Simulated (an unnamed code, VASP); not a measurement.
**Two plane-wave programs on SiC**

```
CELL_PARAMETERS angstrom
3.05619 0.00000 0.00000
-1.52809 2.64674 0.00000
0.00000 0.00000 5.01617
ATOMIC_POSITIONS crystal
Si 0.33333 0.66667 0.00460
Si 0.66667 0.33333 0.50460
C 0.33333 0.66667 0.35049
C 0.66667 0.33333 0.85049
```

Alike in both runs: task single point; functional LDA; k mesh 12 × 12 × 6; occupations gaussian, width 0.05 eV; no spin polarisation.

|  | VASP | unnamed code |
| --- | --- | --- |
| version | VASP 6.6.1 | unnamed code |
| potentials or method | VASP PAW LDA potentials, release 64 (Si, C), cutoff 520 eV | scalar-relativistic, plane waves, PAW |
| valence electrons in the cell | 16 | 16 |

VASP gave:

- gap on the k mesh at the Fermi level (eV): 1.08
- least direct gap on the mesh (eV): 3.58
- pressure (GPa): 3.5
- traceless stress, the component that is largest in VASP (GPa): 17.31
- rms of the force components (eV/Å): 2.181

Which values does the unnamed code return?

gap on the k mesh at the Fermi level (eV): 1.10; least direct gap on the mesh (eV): 3.59; pressure (GPa): 3.2; traceless stress, the component that is largest in VASP (GPa): 17.26; rms of the force components (eV/Å): 2.183.

LDA's correlation is that of Perdew and Zunger in VASP and of Perdew and Wang (1992) in the unnamed code. Atom by atom the forces differ by 0.002 eV/Å (rms over components).

Run times:

- unnamed code: 9.2 s of wall time on 1 thread of an Arm Neoverse N1, started by `dft run input.yaml --threads 1 --pin off --max-ram 2048MiB --backend cpu --events-out ev --progress --plain --runs-dir out`.

Each time is that of a single run on a host shared with other jobs, which can slow it. A time includes anything else that the run computed. The unnamed code was a development build.
